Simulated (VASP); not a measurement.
Crystal: Al3InN4.

```xyz
8
Lattice="4.8418 0.0000 0.0000 0.0000 4.8418 0.0000 0.0000 0.0000 4.8418" Properties=species:S:1:pos:R:3 pbc="T T T"
Al    0.0000    2.4209    0.0000
Al    2.4209    0.0000    0.0000
Al    0.0000    0.0000    2.4209
In    2.4209    2.4209    2.4209
N     0.0000    0.0000    0.0000
N     2.4209    0.0000    2.4209
N     0.0000    2.4209    2.4209
N     2.4209    2.4209    0.0000
```

* Program: VASP 6.6.1
* Task: relaxation of cell and atoms
* Functional: PBE
* Potentials or basis: VASP PAW PBE potentials, release 64 (Al, In_d, N)
* Cutoff: 600 eV
* k mesh: 4 × 4 × 4
* Occupations: gaussian, width 0.1 eV
* Spin: no spin polarisation

At the start: pressure -35.4 GPa; volume 14.19 Å³/atom.

**Question.** How do energy, volume and symmetry change on relaxing?

**Answer.** Over 3 steps the energy falls by 680.5 meV/atom and the volume is 9.85 Å³/atom (-30.6 %); space group Pm-3m (No. 221, to 0.1 Å) before and after.

The path:
```
step  energy change (eV)  largest force (eV/Å)  pressure (GPa)  volume (Å³)
   1              0.0000                0.0000          -35.44       113.51
   2             -4.4972                0.0000           36.39        69.36
   3             -5.4437                0.0000           -0.44        78.82
```

Final structure:
```
Al In N
1.0
     4.28757    0.00000    0.00000
     0.00000    4.28757    0.00000
     0.00000    0.00000    4.28757
Al In N
3 1 4
Direct
  0.00000 0.50000 0.00000
  0.50000 0.00000 0.00000
  0.00000 0.00000 0.50000
  0.50000 0.50000 0.50000
  0.00000 0.00000 0.00000
  0.50000 0.00000 0.50000
  0.00000 0.50000 0.50000
  0.50000 0.50000 0.00000
```

Caveat: the volume moved by over 15 % at a fixed basis, so the end points are rough.

The PBE cell relaxation behind this (8 atoms in its input) took 3.3 min (wall time) on one MPI rank of Intel Xeon 8259CL. Launch command: `mpirun -np 1 vasp_std > vasp.out`. The host was shared with other jobs, which can slow a run.
